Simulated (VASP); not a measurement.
CoO: single point with PBEsol

CoO:

```
Co O
1.0
     0.00000    2.13150    2.13150
     4.26300    0.00000    4.26300
     2.13150    2.13150    0.00000
Co O
2 2
Direct
  0.00000 0.00000 0.00000
  0.00000 0.50000 0.00000
  0.50000 0.25000 0.50000
  0.50000 0.75000 0.50000
```

- Program: VASP 6.6.1
- Task: single point
- Functional: PBEsol
- Potentials or basis: VASP PAW PBE potentials, release 64 (Co, O)
- Cutoff: 600 eV
- k mesh: 5 × 5 × 5
- Occupations: methfessel-paxton, width 0.1 eV
- Spin: no spin polarisation

```json
{"Pressure": "-28.3 GPa", "Band gap on the k mesh": "zero (band 15 reaches 7.66 eV, above the bottom of band 16 at 7.23 eV)"}
```

Levels at points of the mesh, in eV from the Fermi level:
| k point | band 12 | band 13 | band 14 | band 15 | band 16 | band 17 | band 18 | band 19 |
| --- | --- | --- | --- | --- | --- | --- | --- | --- |
| (0.00, 0.00, 0.00) | -1.01 | -1.01 | -0.37 | -0.37 | -0.10 | 1.27 | 1.58 | 1.58 |

Run time: 29 s on 1 thread of Intel(R) Xeon(R) Platinum 8375C CPU @ 2.90GHz (Ice Lake) (shared host), peak memory 0.17 GiB.

Caveat: the k points lie up to 0.51 Å⁻¹ apart; the PAW data sets were made with another functional, which shifts forces and pressure a little; the run has no spin polarisation; semilocal functionals often make such compounds metallic where correlation or magnetic order opens a gap, which also shifts bond lengths. With open d or f shells a metallic result of PBEsol can be an artefact of self-interaction; +U or a hybrid may open a gap.
